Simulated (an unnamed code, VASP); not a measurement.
Bi: VASP beside the unnamed code

POSCAR

```
Bi
1.0
    0.0000000000      3.6658982258      3.6658982258
    3.6658982258      0.0000000000      3.6658982258
    3.6658982258      3.6658982258      0.0000000000
Bi
2
Direct
    0.1250000000      0.1250000000      0.1250000000
    0.8750000000      0.8750000000      0.8750000000
```

Contents of INCAR.step1:

```
SYSTEM = Bi
PREC = Accurate ; ENCUT = 550
ISMEAR = -1 ; SIGMA = 0.1
LREAL = .FALSE. ; LASPH = .TRUE.
NELM = 120 ; NBANDS = 22
GGA = PE ; ALGO = Normal
EDIFF = 1E-5 ; LWAVE = .TRUE.
LCHARG = .FALSE. ; GGA_COMPAT = .FALSE.
```

File INCAR.step2:

```
SYSTEM = Bi
PREC = Accurate ; ENCUT = 550
EDIFF = 1E-6 ; ISMEAR = -1
SIGMA = 0.1 ; LREAL = .FALSE.
LASPH = .TRUE. ; NELM = 120
ALGO = Normal ; ISIF = 2
LWAVE = .FALSE. ; LCHARG = .TRUE.
METAGGA = R2SCAN ; LMIXTAU = .TRUE.
LELF = .TRUE. ; LVHAR = .TRUE.
NBANDS = 22 ; ISTART = 1
GGA_COMPAT = .FALSE.
```

File KPOINTS:

```
Automatic mesh
0
G
  9 9 9
  0 0 0
```

Input for the unnamed code:

```yaml
crystal:
  lattice:
    - [0.0, 3.6658982258, 3.6658982258]
    - [3.6658982258, 0.0, 3.6658982258]
    - [3.6658982258, 3.6658982258, 0.0]
  atoms:
    - { symbol: Bi, position: [0.125, 0.125, 0.125] }
    - { symbol: Bi, position: [0.875, 0.875, 0.875] }
hamiltonian:
  xc: r2scan
  pseudopotentials:
    kind: paw
    paw:
      Bi: "pseudopotentials/Bi.paw"
basis:
  ecutwfc: 500
  fft_grid_basis: typed
kpoints:
  mp_grid: { grid: [9, 9, 9], shift: [0, 0, 0] }
magnetization:
  spin_polarized: false
scf:
  occupations: { method: fermi_dirac, width: 0.1 }
  lower_state_search: "off"
output:
  stress: true
```

Alike in both runs: task single point; functional r2SCAN; k mesh 9 × 9 × 9; occupations fermi-dirac, width 0.1 eV; no spin polarisation.

|  | VASP | unnamed code |
| --- | --- | --- |
| version | VASP 6.6.1 | unnamed code |
| potentials or method | VASP PAW PBE potentials, release 64 (Bi_d) | plane waves (500 eV) with PAW, scalar-relativistic |
| plane-wave cutoff (eV) | 550 | 500 |
| valence electrons in the cell | 30 | 30 |

|  | VASP | unnamed code | unnamed code less VASP |
| --- | --- | --- | --- |
| pressure (GPa) | -1.2 | -1.2 | +0.04 |

VASP's potentials were made for PBE, not for r2SCAN.

Neither program's run includes spin-orbit coupling.

Time and hardware:

- unnamed code: 10 s of wall time on 1 thread of an Intel Xeon Platinum 8259CL (Skylake/Cascade Lake), started by `dft run input.yaml --threads 1 --pin off --max-ram 3584MiB --backend cpu --events-out ev --progress --plain --runs-dir out`.

Each time is that of a single run on a shared host, so it is rough. A time includes anything else that the run computed. The unnamed code was a development build.
